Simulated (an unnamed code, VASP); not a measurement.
One calculation of MgZn3Te4, two programs

```xyz
8
Lattice="4.4398 -0.0005 0.0001 -0.0005 4.4398 0.0001 0.0023 -0.0010 12.4844" Properties=species:S:1:pos:R:3 pbc="T T T"
Mg    2.2204    2.2188    0.0000
Zn    0.0021   -0.0029    9.2697
Zn    2.2217    2.2205    6.2425
Zn   -0.0014    0.0012    3.2146
Te    2.2192    0.0005    4.7296
Te    0.0003    2.2210    1.6996
Te    2.2224   -0.0018   10.7850
Te    0.0016    2.2178    7.7547
```

Change from the starting cell: cell x1, atoms moved at random (sigma 0.15 Å) and cell strained at random (1.5 %), then relaxed without symmetry.

Alike in both runs: functional PBE; k mesh 4 × 4 × 1; occupations gaussian, width 0.1 eV; no spin polarisation.

The unnamed code relaxed the structure, and its values are those at the end. VASP's run is a single point on that final structure, the one shown.

|  | VASP | unnamed code |
| --- | --- | --- |
| version | VASP 6.6.1 | unnamed code |
| potentials or method | VASP PAW PBE potentials, release 64 (Mg, Zn, Te) | scalar-relativistic, plane waves, PAW |
| plane-wave cutoff (eV) | 520 | 420 |
| valence electrons in the cell | 62 | 110 |

The unnamed code gave:

* gap on the k mesh at the Fermi level (eV): 1.26
* least direct gap on the mesh (eV): 1.26
* pressure (GPa): 0.0
* rms of the force components (eV/Å): 0.003

Question: Which values does VASP return?

Answer: gap on the k mesh at the Fermi level (eV): 1.26; least direct gap on the mesh (eV): 1.26; pressure (GPa): 0.0; rms of the force components (eV/Å): 0.005.

VASP's potentials hold 62 valence electrons a cell and the unnamed code's 110, so a difference there can come from the potentials and not from the codes.

The k mesh is coarse, so the values compare programs but aren't converged. Spin-orbit coupling is off throughout.

Cost of the runs:

|  | unnamed code | VASP |
| --- | --- | --- |
| wall time | 20 s | not given |
| run on | 4 threads | 1 core |
| processor | Intel Xeon 6975P-C (Granite Rapids) | Intel Xeon 8259CL |
| launch command | `dft run input.yaml --threads 4 --pin off --max-ram 8192MiB --backend cpu --events-out ev --progress --plain --runs-dir out` | `mpirun -np 1 vasp_std > vasp.out` |

Each run was timed once on a host shared with other jobs, which can slow it. The unnamed code's time covers its whole relaxation, of 6 steps. The unnamed code was a development build. These times show the scale of the cost.
